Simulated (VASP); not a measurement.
# Al2O3 in VASP: a series of runs

Al2O3 is run at these levels: LDA; tasks: single point.

Program: VASP 6.6.1. These are calculated values, not measurements. Logs are shortened: lines on timing, memory, paths and dates and some standing lists are left out, and cuts for length are marked.

### Step 1. The cell of the first run

Symmetry: P-6m2, No. 187, hexagonal system. The conventional cell has a = 2.884 Å, b = 2.884 Å, c = 9.337 Å, α = 90.00°, β = 90.00°, γ = 120.00°. Within 2.4 Å of Al (site symmetry 3m) lie 6 O at 1.80 to 2.18 Å. O (site symmetry 3m) has 3 Al at 1.80 Å within 2.4 Å. O (site symmetry -6m2) has 6 Al at 2.18 Å and 12 O at 2.66 to 2.88 Å within 2.9 Å.

### Step 2. Single point, LDA

Contents of INCAR:

```
SYSTEM = Al2O3
ALGO     = Normal         ! electronic algorithm
EDIFF    = 1E-7           ! SCF threshold, eV
ENCUT    = 520            ! plane-wave cutoff, eV
GGA      = CA             ! functional
ISIF     = 2              ! what is computed and relaxed
ISMEAR   = 0              ! smearing method
LASPH    = .True.         ! aspherical terms in the spheres
LCHARG   = .False.        ! write CHGCAR
LREAL    = .False.        ! projectors in reciprocal space
LWAVE    = .False.        ! write WAVECAR
NBANDS   = 20             ! bands
NELM     = 60             ! most SCF steps
PREC     = Accurate       ! precision mode
SIGMA    = 0.01           ! smearing width, eV
```

Contents of KPOINTS:

```
k-points
0
Gamma
  12 12 2
  0 0 0
```

Contents of POSCAR:

```
Al2O3
1.0
    2.8843249500      0.0000000000      0.0000000000
   -1.4421624700      2.4978986800      0.0000000000
    0.0000000000      0.0000000000      9.3367544600
Al O
2 3
Direct
    0.0000000000      0.0000000000      0.1499923300
    0.0000000000      0.0000000000      0.8500076700
    0.3333333333      0.6666666667      0.2223169200
    0.6666666667      0.3333333333      0.0000000000
    0.3333333333      0.6666666667      0.7776830800
```

Potentials or basis: VASP PAW LDA potentials, release 64 (Al, O).

Started as:

```sh
$ cat potpaw_LDA.64/Al/POTCAR potpaw_LDA.64/O/POTCAR > POTCAR
$ mpirun -np 1 vasp_std > vasp.out
```

OUTCAR:

```text
SYSTEM = Al2O3
   EDIFF = 1E-7
   ENCUT = 520
   GGA = CA
   ISIF = 2
   ISMEAR = 0
   LASPH = .True.
   LREAL = .False.
   NELM = 60
   PREC = Accurate

 ion  position               nearest neighbor table
   1  0.000  0.000  0.150-   3 1.80   3 1.80   3 1.80   4 2.18   4 2.18   4 2.18   2 2.80
   2  0.000  0.000  0.850-   5 1.80   5 1.80   5 1.80   4 2.18   4 2.18   4 2.18   1 2.80
   3  0.333  0.667  0.222-   1 1.80   1 1.80   1 1.80
   4  0.667  0.333  0.000-   1 2.18   2 2.18   1 2.18   2 2.18   1 2.18   2 2.18
   5  0.333  0.667  0.778-   2 1.80   2 1.80   2 1.80

  LATTYP: Found a hexagonal cell.
 ALAT       =     2.8843249500
 C/A-ratio  =     3.2370674670

  Lattice vectors:

 A1 = (   2.8843249500,   0.0000000000,   0.0000000000)
 A2 = (  -1.4421624700,   2.4978986800,   0.0000000000)
 A3 = (   0.0000000000,   0.0000000000,   9.3367544600)

Analysis of symmetry for initial positions (statically):
=====================================================================
 Subroutine PRICEL returns:
 Original cell was already a primitive cell.

 Routine SETGRP: Setting up the symmetry group for a
 hexagonal supercell.

 Subroutine GETGRP returns: Found 12 space group operations
 (whereof 12 operations were pure point group operations)
 out of a pool of 24 trial point group operations.

The static configuration has the point symmetry D_3h.

Analysis of symmetry for dynamics (positions and initial velocities):
=====================================================================
 Subroutine PRICEL returns:
 Original cell was already a primitive cell.

 Routine SETGRP: Setting up the symmetry group for a
 hexagonal supercell.

 Subroutine GETGRP returns: Found 12 space group operations
 (whereof 12 operations were pure point group operations)
 out of a pool of 24 trial point group operations.

The dynamic configuration has the point symmetry D_3h.

 Subroutine INISYM returns: Found 12 space group operations
 (whereof 12 operations are pure point group operations),
 and found     1 'primitive' translations

----------------------------------------------------------------------------------------

                                     Primitive cell

  volume of cell :      67.2690

  direct lattice vectors                    reciprocal lattice vectors
     2.884324950  0.000000000  0.000000000     0.346701574  0.200168246  0.000000000
    -1.442162470  2.497898680  0.000000000     0.000000000  0.400336494  0.000000000
     0.000000000  0.000000000  9.336754460     0.000000000  0.000000000  0.107103598

  length of vectors
     2.884324950  2.884324948  9.336754460     0.400336494  0.400336494  0.107103598

  position of ions in fractional coordinates (direct lattice)
     0.000000000  0.000000000  0.149992330
     0.000000000  0.000000000  0.850007670
     0.333333333  0.666666667  0.222316920
     0.666666667  0.333333333  0.000000000
     0.333333333  0.666666667  0.777683080

  ion indices of the primitive-cell ions
   primitive index   ion index
                 1           1
                 2           2
                 3           3
                 4           4
                 5           5

----------------------------------------------------------------------------------------

 KPOINTS: k-points

Automatic generation of k-mesh.
 Grid dimensions read from file:
 generate k-points for:   12   12    2

 Generating k-lattice:

  Cartesian coordinates                     Fractional coordinates (reciprocal lattice)
     0.028891798  0.016680687  0.000000000     0.083333333  0.000000000  0.000000000
     0.000000000  0.033361375  0.000000000     0.000000000  0.083333333  0.000000000
     0.000000000  0.000000000  0.053551799     0.000000000  0.000000000  0.500000000

  Length of vectors
     0.033361374  0.033361375  0.053551799

  Shift w.r.t. Gamma in fractional coordinates (k-lattice)
     0.000000000  0.000000000  0.000000000

 Subroutine IBZKPT returns following result:
 ===========================================

 Found     38 irreducible k-points:

 Following reciprocal coordinates:
            Coordinates               Weight
  0.000000  0.000000  0.000000      1.000000
  0.083333  0.000000  0.000000      6.000000
  0.166667 -0.000000  0.000000      6.000000
  0.250000  0.000000  0.000000      6.000000
  0.333333  0.000000  0.000000      6.000000
  0.416667  0.000000  0.000000      6.000000
[... 16 lines left out ...]
  0.250000  0.000000  0.500000      6.000000
  0.333333  0.000000  0.500000      6.000000
 [... further k-points ...]
   k-points           NKPTS =     38   k-points in BZ     NKDIM =     38   number of bands    NBANDS=     20
   number of dos      NEDOS =    301   number of ions     NIONS =      5
   total plane-waves  NPLWV =  40320
   dimension x,y,z NGX =    24 NGY =   24 NGZ =   70
   dimension x,y,z NGXF=    48 NGYF=   48 NGZF=  140
   ions per type =               2   3
   NGX,Y,Z   is equivalent  to a cutoff of  13.83, 13.83, 12.46 a.u.
   NGXF,Y,Z  is equivalent  to a cutoff of  27.67, 27.67, 24.93 a.u.
 SYSTEM =  Al2O3
   PREC   = accura    normal or accurate (medium, high low for compatibility)
   ISTART =      0    job   : 0-new  1-cont  2-samecut
   ICHARG =      2    charge: 1-file 2-atom 10-const
   ISPIN  =      1    spin polarized calculation?
   LNONCOLLINEAR =      F non collinear calculations
   LSORBIT =      F    spin-orbit coupling
   LASPH  =      T    aspherical Exc in radial PAW
   ENCUT  =  520.0 eV  38.22 Ry    6.18 a.u.   5.36  5.36 17.36*2*pi/ulx,y,z
   NELM   =     60;   NELMIN=  2; NELMDL= -5     # of ELM steps
   EDIFF  = 0.1E-06   stopping-criterion for ELM
   LREAL  =      F    real-space projection
   EDIFFG = 0.1E-05   stopping-criterion for IOM
   NSW    =      0    number of steps for IOM
   IBRION =     -1    ionic relax: 0-MD 1-quasi-New 2-CG
   NFREE  =      0    steps in history (QN), initial steepest desc. (CG)
   ISIF   =      2    stress and relaxation
   ISYM   =      2    0-nonsym 1-usesym 2-fastsym
   POTIM  = 0.5000    time-step for ionic-motion
   TEBEG  =    0.0;   TEEND  =   0.0 temperature during run
   PSTRESS=    0.0 pullay stress
   NELECT =      24.0000    total number of electrons
   NUPDOWN=      -1.0000    fix difference up-down
   EMIN   =  10.00;   EMAX   =-10.00  energy-range for DOS
   EFERMI =   0.00;   METHOD = LEGACY
   ISMEAR =     0;   SIGMA  =   0.01  broadening in eV -4-tet -1-fermi 0-gaus
   EFERMI_NEDOS =   21; number of points for ismear=-14 and -15
   IALGO  =     38    algorithm
   IMIX   =      4    mixing-type and parameters
     AMIX     =   0.40;   BMIX     =  1.00
     AMIX_MAG =   1.60;   BMIX_MAG =  1.00
  volume/ion in A,a.u.               =      13.45        90.79
  Fermi-wavevector in a.u.,A,eV,Ry     =   1.161111  2.194181 18.343074  1.348178
  Thomas-Fermi vector in A             =   2.297686
   LORBIT       =      0    0 simple, 1 ext, 2 COOP (PROOUT), +10 PAW based schemes
   GGA     = CA    functional components
   LHFCALC =     F    Hartree Fock is set to
   AEXX    =    0.0000 exact exchange contribution
   IVDW    =     0    specifies the selected vdW correction
   LEPSILON=     F    determine dielectric tensor
   LRPA    =     F    only Hartree local field effects (RPA)
 non-spin polarized calculation
 Gauss-broadening in eV      SIGMA  =   0.01
  energy-cutoff  :      520.00
  volume of cell :       67.27
 maximum number of plane-waves:      1846
 NGX is ok and might be reduce to    24
   NGX = 11   NGY = 11   NGZ = 35

 number of electron      23.9999982 magnetization

 Free energy of the ion-electron system (eV)
  ---------------------------------------------------
  ext. energy  EPLUGINS =         0.00000000
  ---------------------------------------------------
  free energy    TOTEN  =       -40.09330395 eV

  energy without entropy =      -40.09330395  energy(sigma->0) =      -40.09330395

 E-fermi :   0.6907     XC(G=0):  -8.8993

 val. band max:        0.5599568454   @ k =   0.1667  -0.0000   0.0000
 cond. band min:       5.3043488574   @ k =   0.0000   0.0000   0.0000
 fundamental gap:      4.7443920120
 Fermi energy:         0.6906849656

 k-point     1 :       0.0000    0.0000    0.0000
  band No.  band energies     occupation
      1     -17.9013      2.00000
      2     -16.8460      2.00000
      3     -15.6114      2.00000
      4      -4.4247      2.00000
      5      -1.5474      2.00000
      6      -0.9203      2.00000
[... 12 lines left out ...]
     19      15.1691      0.00000
     20      15.1724      0.00000

 k-point     2 :       0.0833    0.0000    0.0000
  band No.  band energies     occupation
      1     -17.8142      2.00000
      2     -16.7801      2.00000
      3     -15.5787      2.00000
      4      -4.3739      2.00000
      5      -1.7601      2.00000
      6      -1.1037      2.00000
[... 12 lines left out ...]
     19      14.4385      0.00000
     20      15.3234      0.00000

 k-point     3 :       0.1667   -0.0000    0.0000
  band No.  band energies     occupation
      1     -17.5621      2.00000
      2     -16.5936      2.00000
      3     -15.4926      2.00000
      4      -4.2732      2.00000
      5      -2.4884      2.00000
      6      -1.7720      2.00000
[... 12 lines left out ...]
     19      13.5923      0.00000
     20      14.5163      0.00000

 k-point     4 :       0.2500    0.0000    0.0000
  band No.  band energies     occupation
      1     -17.1756      2.00000
      2     -16.3227      2.00000
      3     -15.3907      2.00000
      4      -4.3239      2.00000
      5      -3.5189      2.00000
      6      -2.4767      2.00000
[... 429 lines left out ...]
 k-point    23 :       0.2500    0.0000    0.5000
  band No.  band energies     occupation
      1     -17.1755      2.00000
      2     -16.3231      2.00000
      3     -15.3905      2.00000
      4      -4.3246      2.00000
      5      -3.5167      2.00000
      6      -2.4743      2.00000
[... 12 lines left out ...]
     19      13.0486      0.00000
     20      14.3053      0.00000

 k-point    24 :       0.3333    0.0000    0.5000
  band No.  band energies     occupation
      1     -16.7118      2.00000
      2     -16.0301      2.00000
      3     -15.3303      2.00000
      4      -4.7002      2.00000
      5      -4.4976      2.00000
      6      -3.1913      2.00000
[... 12 lines left out ...]
     19      13.2493      0.00000
     20      14.5534      0.00000

 [... further k-points ...]

------------------------ aborting loop because EDIFF is reached ----------------------------------------

  FORCE on cell =-STRESS in cart. coord.  units (eV):
  Direction    XX          YY          ZZ          XY          YZ          ZX
  --------------------------------------------------------------------------------------
  -------------------------------------------------------------------------------------
  Total       -2.9766927     -2.9766927     -2.0976209     -0.0000000      0.0000000      0.0000000
  in kB      -70.8972920    -70.8972920    -49.9600247     -0.0000001      0.0000000      0.0000000
  external PRESSURE =     -63.9182029 kB  Pullay stress =       0.0000000 kB

 VOLUME and BASIS-vectors are now :
 -----------------------------------------------------------------------------
  energy-cutoff  :      520.00
  volume of cell :       67.27
      direct lattice vectors                 reciprocal lattice vectors
     2.884324950  0.000000000  0.000000000     0.346701574  0.200168246  0.000000000
    -1.442162470  2.497898680  0.000000000     0.000000000  0.400336494  0.000000000
     0.000000000  0.000000000  9.336754460     0.000000000  0.000000000  0.107103598

 POSITION                                       TOTAL-FORCE (eV/Angst)
 -----------------------------------------------------------------------------------
      0.00000      0.00000      1.40044        -0.000000      0.000000      0.018699
      0.00000      0.00000      7.93631        -0.000000      0.000000     -0.018699
      0.00000      1.66527      2.07572        -0.000000      0.000000     -0.497852
      1.44216      0.83263      0.00000         0.000000     -0.000000      0.000000
      0.00000      1.66527      7.26104        -0.000000      0.000000      0.497852
 -----------------------------------------------------------------------------------
    total drift:                                0.000001     -0.000000      0.000000

  FREE ENERGIE OF THE ION-ELECTRON SYSTEM (eV)
  ---------------------------------------------------
  free  energy   TOTEN  =       -40.0933039541 eV

  energy  without entropy=      -40.0933039541  energy(sigma->0) =      -40.09330395
```

Wall time 62 s (1 thread of Intel Xeon 8259CL, shared host); peak memory 0.18 GiB.

What came out:

```yaml
Free_energy: -40.0933 eV
Pressure: -6.4 GPa
Largest_force: 0.498 eV/Å
Band_gap_on_the_k_mesh: 4.74 eV (least direct gap 4.99 eV)
```

Forces in eV/Å, atoms in the order of the input:
```
Al   0.000  0.000  0.019
Al   0.000  0.000 -0.019
O    0.000  0.000 -0.498
O    0.000  0.000  0.000
O    0.000  0.000  0.498
```

Stress tensor (GPa, compression positive):
```
-7.09  0.00  0.00
 0.00 -7.09  0.00
 0.00  0.00 -5.00
```

Caveat: the cell stands under tension.

### Step 3. Single point, LDA

Contents of INCAR:

```
ALGO = Normal
EDIFF = 1E-6
ENCUT = 520
ISIF = 2
ISMEAR = 0
LASPH = T
LCHARG = F
LREAL = F
LWAVE = F
NBANDS = 20
NELM = 60
PREC = Accurate
SIGMA = 0.01
```

Contents of KPOINTS:

```
k-points
0
Gamma
  12 12 2
```

Changes to POSCAR since step 2:

```diff
@@ -10,3 +10,3 @@
     0.0000000000      0.0000000000      0.8500076700
-    0.3333333333      0.6666666667      0.2223169200
+    0.3233249210      0.6466498420      0.2223169200
     0.6666666667      0.3333333333      0.0000000000
```

Potentials or basis: VASP PAW LDA potentials, release 64 (Al, O).

Started as:

```sh
$ cat potpaw_LDA.64/Al/POTCAR potpaw_LDA.64/O/POTCAR > POTCAR
$ mpirun -np 1 vasp_std > vasp.out
```

OUTCAR:

```text
EDIFF = 1E-6
   ENCUT = 520
   ISIF = 2
   ISMEAR = 0
   LASPH = T
   LREAL = F
   NELM = 60
   PREC = Accurate

 ion  position               nearest neighbor table
   1  0.000  0.000  0.150-   3 1.75   3 1.82   3 1.82   4 2.18   4 2.18   4 2.18   2 2.80
   2  0.000  0.000  0.850-   5 1.80   5 1.80   5 1.80   4 2.18   4 2.18   4 2.18   1 2.80
   3  0.323  0.647  0.222-   1 1.75   1 1.82   1 1.82
   4  0.667  0.333  0.000-   1 2.18   2 2.18   1 2.18   2 2.18   1 2.18   2 2.18
   5  0.333  0.667  0.778-   2 1.80   2 1.80   2 1.80

[... 756 lines left out ...]
  --------------------------------------------------------------------------------------
  -------------------------------------------------------------------------------------
  Total       -3.3431076     -2.4643670     -2.0510413     -0.0000000      0.7475303      0.0000000
  in kB      -79.6243669    -58.6949888    -48.8506157     -0.0000001     17.8042805      0.0000000
  external PRESSURE =     -62.3899905 kB  Pullay stress =       0.0000000 kB

 VOLUME and BASIS-vectors are now :
 -----------------------------------------------------------------------------
  energy-cutoff  :      520.00
  volume of cell :       67.27
      direct lattice vectors                 reciprocal lattice vectors
     2.884324950  0.000000000  0.000000000     0.346701574  0.200168246  0.000000000
    -1.442162470  2.497898680  0.000000000     0.000000000  0.400336494  0.000000000
     0.000000000  0.000000000  9.336754460     0.000000000  0.000000000  0.107103598

 POSITION                                       TOTAL-FORCE (eV/Angst)
 -----------------------------------------------------------------------------------
      0.00000      0.00000      1.40044        -0.000000     -0.874973     -0.035365
      0.00000      0.00000      7.93631         0.000000      0.008820     -0.019748
      0.00000      1.61527      2.07572         0.000000      0.955675     -0.440119
      1.44216      0.83263      0.00000        -0.000000     -0.088676     -0.002879
      0.00000      1.66527      7.26104        -0.000000     -0.000846      0.498111
 -----------------------------------------------------------------------------------
    total drift:                                0.000000      0.000031     -0.000158

  FREE ENERGIE OF THE ION-ELECTRON SYSTEM (eV)
  ---------------------------------------------------
  free  energy   TOTEN  =       -40.0701108495 eV

  energy  without entropy=      -40.0701108495  energy(sigma->0) =      -40.07011085
```

stdout:

```text
POSCAR found type information on POSCAR AlO
 POSCAR found :  2 types and       5 ions
 scaLAPACK will be used
 LDA part: xc-table for (Slater(with rela. corr.)+CA(PZ))
 , standard interpolation
 POSCAR, INCAR and KPOINTS ok, starting setup
 FFT: planning ... GRIDC
 FFT: planning ... GRID_SOFT
 FFT: planning ... GRID
 WAVECAR not read
 entering main loop
```

It took 1.9 min on 1 thread of Intel Xeon 8259CL, shared host; peak memory 0.22 GiB.

What came out:

| Property | Result |
| --- | --- |
| Free energy | -40.0701 eV |
| Pressure | -6.2 GPa |
| Largest force | 1.052 eV/Å |
| Band gap on the k mesh | 4.74 eV (least direct gap 4.99 eV) |

Forces on the atoms (eV/Å):
```
Al   0.000 -0.875 -0.035
Al   0.000  0.009 -0.020
O    0.000  0.956 -0.440
O    0.000 -0.089 -0.003
O    0.000 -0.001  0.498
```

Caveat: the cell stands under tension; forces of over 1 eV/Å act on the atoms, so gaps and moduli don't describe the material at rest. A k mesh can miss the band edges.
